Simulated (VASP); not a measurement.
# LaO3 (ReO3 type) (Pm-3m) in VASP: further runs

LaO3 (ReO3 type) is run at these levels: PBE; tasks: single point.

Program: VASP 6.6.1. These are calculated values, not measurements. Logs are shortened: lines on timing, memory, paths and dates and some standing lists are left out, and cuts for length are marked.

### Step 1. The cell of the first run

Symmetry: Pm-3m, No. 221, cubic system. The conventional cell has a = 4.400 Å, b = 4.400 Å, c = 4.400 Å, α = 90.00°, β = 90.00°, γ = 90.00°. La (site symmetry m-3m) has 6 O at 2.20 Å within 2.9 Å. Within 2.9 Å of O (site symmetry 4/mmm) lie 2 La at 2.20 Å.

### Step 2. Single point, PBE

INCAR

```
SYSTEM = LaO3
  PREC = Accurate
  ENCUT = 520
  EDIFF = 1E-6
  ISMEAR = -1
  SIGMA = 0.06122561905347299
  LREAL = .False.
  LASPH = .True.
  NELM = 80
  ALGO = Normal
  ISIF = 2
  LWAVE = .False.
  LCHARG = .False.
  GGA = PE
  NBANDS = 22
```

KPOINTS

```
regular mesh
0
Gamma
  8 8 8
  0 0 0
```

POSCAR

```
LaO3
1.0
    4.3995434326      0.0000000000      0.0000000000
    0.0000000000      4.3995434326      0.0000000000
    0.0000000000      0.0000000000      4.3995434326
La O
1 3
Direct
    0.0000000000      0.0000000000      0.0000000000
    0.5000000000      0.0000000000      0.0000000000
    0.0000000000      0.5000000000      0.0000000000
    0.0000000000      0.0000000000      0.5000000000
```

Potentials or basis: VASP PAW PBE potentials, release 64 (La, O).

The run is started by

```console
cat potpaw_PBE.64/La/POTCAR potpaw_PBE.64/O/POTCAR > POTCAR
mpirun -np 1 vasp_std > vasp.out
```

OUTCAR:

```text
SYSTEM = LaO3
   PREC = Accurate
   ENCUT = 520
   EDIFF = 1E-6
   ISMEAR = -1
   LREAL = .False.
   LASPH = .True.
   NELM = 80
   ISIF = 2
   GGA = PE

 ion  position               nearest neighbor table
   1  0.000  0.000  0.000-   2 2.20   3 2.20   4 2.20   4 2.20   3 2.20   2 2.20
   2  0.500  0.000  0.000-   1 2.20   1 2.20
   3  0.000  0.500  0.000-   1 2.20   1 2.20
   4  0.000  0.000  0.500-   1 2.20   1 2.20

  LATTYP: Found a simple cubic cell.
 ALAT       =     4.3995434326

  Lattice vectors:

 A1 = (   4.3995434326,   0.0000000000,   0.0000000000)
 A2 = (   0.0000000000,   4.3995434326,   0.0000000000)
 A3 = (   0.0000000000,   0.0000000000,   4.3995434326)

Analysis of symmetry for initial positions (statically):
=====================================================================
 Subroutine PRICEL returns:
 Original cell was already a primitive cell.

 Routine SETGRP: Setting up the symmetry group for a
 simple cubic supercell.

 Subroutine GETGRP returns: Found 48 space group operations
 (whereof 48 operations were pure point group operations)
 out of a pool of 48 trial point group operations.

The static configuration has the point symmetry O_h .

Analysis of symmetry for dynamics (positions and initial velocities):
=====================================================================
 Subroutine PRICEL returns:
 Original cell was already a primitive cell.

 Routine SETGRP: Setting up the symmetry group for a
 simple cubic supercell.

 Subroutine GETGRP returns: Found 48 space group operations
 (whereof 48 operations were pure point group operations)
 out of a pool of 48 trial point group operations.

The dynamic configuration has the point symmetry O_h .

 Subroutine INISYM returns: Found 48 space group operations
 (whereof 48 operations are pure point group operations),
 and found     1 'primitive' translations

----------------------------------------------------------------------------------------

                                     Primitive cell

  volume of cell :      85.1575

  direct lattice vectors                    reciprocal lattice vectors
     4.399543433  0.000000000  0.000000000     0.227296313  0.000000000  0.000000000
     0.000000000  4.399543433  0.000000000     0.000000000  0.227296313  0.000000000
     0.000000000  0.000000000  4.399543433     0.000000000  0.000000000  0.227296313

  length of vectors
     4.399543433  4.399543433  4.399543433     0.227296313  0.227296313  0.227296313

[... 80 lines left out ...]
   LSORBIT =      F    spin-orbit coupling
   LASPH  =      T    aspherical Exc in radial PAW
   ENCUT  =  520.0 eV  38.22 Ry    6.18 a.u.   8.18  8.18  8.18*2*pi/ulx,y,z
   NELM   =     80;   NELMIN=  2; NELMDL= -5     # of ELM steps
   EDIFF  = 0.1E-05   stopping-criterion for ELM
   LREAL  =      F    real-space projection
   EDIFFG = 0.1E-04   stopping-criterion for IOM
   NSW    =      0    number of steps for IOM
   IBRION =     -1    ionic relax: 0-MD 1-quasi-New 2-CG
   NFREE  =      0    steps in history (QN), initial steepest desc. (CG)
   ISIF   =      2    stress and relaxation
   ISYM   =      2    0-nonsym 1-usesym 2-fastsym
   POTIM  = 0.5000    time-step for ionic-motion
   TEBEG  =    0.0;   TEEND  =   0.0 temperature during run
   PSTRESS=    0.0 pullay stress
   NELECT =      29.0000    total number of electrons
   NUPDOWN=      -1.0000    fix difference up-down
   EMIN   =  10.00;   EMAX   =-10.00  energy-range for DOS
   EFERMI =   0.00;   METHOD = LEGACY
   ISMEAR =    -1;   SIGMA  =   0.06  broadening in eV -4-tet -1-fermi 0-gaus
   EFERMI_NEDOS =   21; number of points for ismear=-14 and -15
   IALGO  =     38    algorithm
   IMIX   =      4    mixing-type and parameters
     AMIX     =   0.40;   BMIX     =  1.00
     AMIX_MAG =   1.60;   BMIX_MAG =  1.00
  volume/ion in A,a.u.               =      21.29       143.67
  Fermi-wavevector in a.u.,A,eV,Ry     =   1.143229  2.160389 17.782440  1.306972
  Thomas-Fermi vector in A             =   2.279925
   LORBIT       =      0    0 simple, 1 ext, 2 COOP (PROOUT), +10 PAW based schemes
   GGA     = PE    functional components
[... 5 lines left out ...]
 non-spin polarized calculation
  energy-cutoff  :      520.00
  volume of cell :       85.16
 maximum number of plane-waves:      2320
 NGX is ok and might be reduce to    36
   NGX = 17   NGY = 17   NGZ = 17

 number of electron      28.9999980 magnetization

 Free energy of the ion-electron system (eV)
  ---------------------------------------------------
  ext. energy  EPLUGINS =         0.00000000
  ---------------------------------------------------
  free energy    TOTEN  =       -23.75193139 eV

  energy without entropy =      -23.68242007  energy(sigma->0) =      -23.71717573

 E-fermi :  -0.6352     XC(G=0):  -7.8323

 val. band max:       -0.7407345234   @ k =   0.5000   0.5000   0.2500
 cond. band min:      -0.6053338381   @ k =   0.3750   0.3750   0.0000
 fundamental gap:      0.1354006853
 Fermi energy:        -0.6351855866

 k-point     1 :       0.0000    0.0000    0.0000
  band No.  band energies     occupation
      1     -29.5747      2.00000
      2     -16.6575      2.00000
      3     -16.6575      2.00000
      4     -15.9733      2.00000
      5     -14.0226      2.00000
      6     -14.0226      2.00000
[... 589 lines left out ...]
     21       6.1104      0.00000
     22       6.1481      0.00000

 [... further k-points ...]

------------------------ aborting loop because EDIFF is reached ----------------------------------------

  FORCE on cell =-STRESS in cart. coord.  units (eV):
  Direction    XX          YY          ZZ          XY          YZ          ZX
  --------------------------------------------------------------------------------------
  -------------------------------------------------------------------------------------
  Total        0.7182190      0.7182190      0.7182190     -0.0000000      0.0000000      0.0000000
  in kB       13.5127774     13.5127774     13.5127774     -0.0000000      0.0000000      0.0000000
  external PRESSURE =      13.5127774 kB  Pullay stress =       0.0000000 kB

 VOLUME and BASIS-vectors are now :
 -----------------------------------------------------------------------------
  energy-cutoff  :      520.00
  volume of cell :       85.16
      direct lattice vectors                 reciprocal lattice vectors
     4.399543433  0.000000000  0.000000000     0.227296313  0.000000000  0.000000000
     0.000000000  4.399543433  0.000000000     0.000000000  0.227296313  0.000000000
     0.000000000  0.000000000  4.399543433     0.000000000  0.000000000  0.227296313

 POSITION                                       TOTAL-FORCE (eV/Angst)
 -----------------------------------------------------------------------------------
      0.00000      0.00000      0.00000         0.000000      0.000000      0.000000
      2.19977      0.00000      0.00000         0.000000      0.000000      0.000000
      0.00000      2.19977      0.00000         0.000000      0.000000      0.000000
      0.00000      0.00000      2.19977         0.000000      0.000000      0.000000
 -----------------------------------------------------------------------------------
    total drift:                                0.000000      0.000000     -0.000000

  FREE ENERGIE OF THE ION-ELECTRON SYSTEM (eV)
  ---------------------------------------------------
  free  energy   TOTEN  =       -23.7519313866 eV

  energy  without entropy=      -23.6824200679  energy(sigma->0) =      -23.71717573
```

OSZICAR:

```text
N       E                     dE             d eps       ncg     rms          rms(c)
DAV:   1     0.351030118100E+03    0.35103E+03   -0.11861E+04  1584   0.170E+03
DAV:   2     0.402676740214E+02   -0.31076E+03   -0.26761E+03  2128   0.317E+02
DAV:   3    -0.224543208155E+02   -0.62722E+02   -0.61383E+02  2200   0.190E+02
DAV:   4    -0.253765374587E+02   -0.29222E+01   -0.28182E+01  2414   0.367E+01
DAV:   5    -0.255096815798E+02   -0.13314E+00   -0.13096E+00  2354   0.655E+00    0.104E+01
DAV:   6    -0.238341540738E+02    0.16755E+01   -0.10118E+01  2396   0.210E+01    0.533E+00
DAV:   7    -0.237395017557E+02    0.94652E-01   -0.72168E-01  2552   0.105E+01    0.330E+00
DAV:   8    -0.237335387724E+02    0.59630E-02   -0.99275E-02  2562   0.230E+00    0.106E+00
DAV:   9    -0.237463374782E+02   -0.12799E-01   -0.16919E-02  2500   0.917E-01    0.220E-01
DAV:  10    -0.237510949548E+02   -0.47575E-02   -0.51687E-03  2390   0.508E-01    0.938E-02
DAV:  11    -0.237518608369E+02   -0.76588E-03   -0.16320E-03  2356   0.253E-01    0.273E-02
DAV:  12    -0.237519084855E+02   -0.47649E-04   -0.28480E-04  2944   0.879E-02    0.222E-02
DAV:  13    -0.237519134472E+02   -0.49618E-05   -0.17869E-05  2480   0.244E-02    0.177E-02
DAV:  14    -0.237519305931E+02   -0.17146E-04   -0.95756E-05  2054   0.610E-02    0.608E-03
DAV:  15    -0.237519313608E+02   -0.76764E-06   -0.14409E-05  2942   0.228E-02    0.284E-03
DAV:  16    -0.237519313866E+02   -0.25796E-07   -0.60933E-06  1904   0.156E-02
   1 F= -.23751931E+02 E0= -.23717176E+02  d E =-.695113E-01
```

stdout:

```text
POSCAR found type information on POSCAR LaO
 POSCAR found :  2 types and       4 ions
 scaLAPACK will be used
 LDA part: xc-table for (Slater+PW92), standard interpolation
 POSCAR, INCAR and KPOINTS ok, starting setup
 FFT: planning ... GRIDC
 FFT: planning ... GRID_SOFT
 FFT: planning ... GRID
 WAVECAR not read
 entering main loop
```

Wall time 65 s (1 thread of Intel Xeon Platinum 8259CL at 2.50GHz (Skylake/Cascade Lake), shared host); peak memory 0.25 GiB.

What came out:

```
Free energy : -23.7519 eV
Pressure    : 1.4 GPa
```

Caveat: spin-orbit coupling is left out, which moves the levels of the heavy elements; an odd number of electrons without spin polarisation forces a metal; a magnetic or distorted state may lie lower.

### Step 3. Single point, PBE

This run uses another cell than the first one, of 21.74 Å³/atom, 1.021 times its volume.

INCAR

```
ALGO = Normal ; EDIFF = 1E-6
ENCUT = 520 ; GGA = PE
ISIF = 2 ; ISMEAR = -1
LASPH = True ; LCHARG = False
LREAL = False ; LWAVE = False
NBANDS = 22 ; NELM = 60
PREC = Accurate ; SIGMA = 0.06122561905347299
```

KPOINTS

```
k-points
0
Gamma
  8 8 8
```

POSCAR

```
LaO3
1.0
    4.4305271537      0.0000000000      0.0000000000
    0.0000000000      4.4305271537      0.0000000000
    0.0000000000      0.0000000000      4.4305271537
La O
1 3
Direct
    0.0000000000      0.0000000000      0.0000000000
    0.5000000000      0.0000000000      0.0000000000
    0.0000000000      0.5000000000      0.0000000000
    0.0000000000      0.0000000000      0.5000000000
```

Potentials or basis: VASP PAW PBE potentials, release 64 (La, O).

The run is started by

```console
cat potpaw_PBE.64/La/POTCAR potpaw_PBE.64/O/POTCAR > POTCAR
mpirun -np 1 vasp_std > vasp.out
```

Run time: 66 s. Hardware: 1 thread of Intel Xeon Platinum 8259CL at 2.50GHz (Skylake/Cascade Lake), shared host; peak memory 0.24 GiB.

The run converged. Its results:

```
Free energy : -23.7633 eV
Pressure    : 0.5 GPa
```

Levels at points of the mesh, in eV from the Fermi level:
```
           k point  band 10  band 11  band 12  band 13  band 14  band 15  band 16  band 17  band 18  band 19
(0.00, 0.00, 0.00)    -0.80    -0.56    -0.56    -0.56     0.71     0.71     0.71     6.36     6.62     6.74
(0.50, 0.00, 0.00)    -1.03    -0.75    -0.68    -0.68    -0.68     0.58     0.58     6.33     6.48     6.48
(0.50, 0.50, 0.00)    -2.06    -1.01    -1.01    -0.69    -0.69     0.15     0.43     6.28     6.31     6.35
(0.50, 0.50, 0.50)    -2.10    -2.10    -2.10    -1.38     0.16     0.16     0.16     6.16     6.28     6.28
```

Caveat: spin-orbit coupling is left out, which moves the levels of the heavy elements; an odd number of electrons without spin polarisation forces a metal; a magnetic or distorted state may lie lower.

(Part 1 of 2 ends here.)
